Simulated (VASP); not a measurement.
Set up this calculation in VASP 6.6.1, as the native input.

- Task: single point
- Functional: r2SCAN
- Potentials or basis: VASP PAW PBE potentials, release 64 (Ba_sv, Te)
- Cutoff: 550 eV
- k mesh: 2 × 2 × 2
- Occupations: gaussian, width 0.01 eV
- Spin: no spin polarisation
- Dipole correction: no
- Further INCAR settings: ALGO = Normal; EDIFF = 1e-06; NBANDS = 15

The system is BaTe.

```
CELL_PARAMETERS angstrom
0.00000 3.91416 3.91416
3.91416 0.00000 3.91416
3.91416 3.91416 0.00000
ATOMIC_POSITIONS crystal
Ba 0.00000 0.00000 0.00000
Te 0.25000 0.25000 0.25000
```

One way to write it, as run:

POSCAR

```
BaTe
1.0
    0.0000000000      3.9141586662      3.9141586662
    3.9141586662      0.0000000000      3.9141586662
    3.9141586662      3.9141586662      0.0000000000
Ba Te
1 1
Direct
    0.0000000000      0.0000000000      0.0000000000
    0.2500000000      0.2500000000      0.2500000000
```

INCAR.step1

```
SYSTEM = BaTe
  ALGO = Normal
  EDIFF = 1E-5
  ENCUT = 550
  GGA = PE
  GGA_COMPAT = .FALSE.
  ISMEAR = 0
  LASPH = .TRUE.
  LCHARG = .FALSE.
  LREAL = .FALSE.
  LWAVE = .TRUE.
  NBANDS = 15
  NELM = 120
  PREC = Accurate
  SIGMA = 0.01
```

INCAR.step2

```
SYSTEM = BaTe
  ALGO = Normal
  EDIFF = 1E-6
  ENCUT = 550
  GGA_COMPAT = .FALSE.
  ISIF = 2
  ISMEAR = 0
  ISTART = 1
  LASPH = .TRUE.
  LCHARG = .FALSE.
  LMIXTAU = .TRUE.
  LREAL = .FALSE.
  LWAVE = .FALSE.
  METAGGA = R2SCAN
  NBANDS = 15
  NELM = 120
  PREC = Accurate
  SIGMA = 0.01
```

KPOINTS

```
k-points
0
G
  2 2 2
  0 0 0
```

Potentials or basis: VASP PAW PBE potentials, release 64 (Ba_sv, Te).

Command:

```sh
$ cat potpaw_PBE.64/Ba_sv/POTCAR potpaw_PBE.64/Te/POTCAR > POTCAR
$ cp INCAR.step1 INCAR
$ mpirun -np 1 vasp_std > vasp.out
$ cp INCAR.step2 INCAR
$ mpirun -np 1 vasp_std > vasp.out
```

It gave:

```json
{
 "Pressure": "0.4 GPa",
 "Band gap on the k mesh": "2.93 eV, indirect (least direct gap 3.16 eV)"
}
```

Caveat: the k points lie up to 0.70 Å⁻¹ apart; the PAW data sets were made with another functional, which shifts forces and pressure a little; spin-orbit coupling is left out, which moves the levels of the heavy elements.

Wall time 2 min on 1 thread of Intel Xeon 8259CL, on a shared host, peak memory 0.28 GiB.
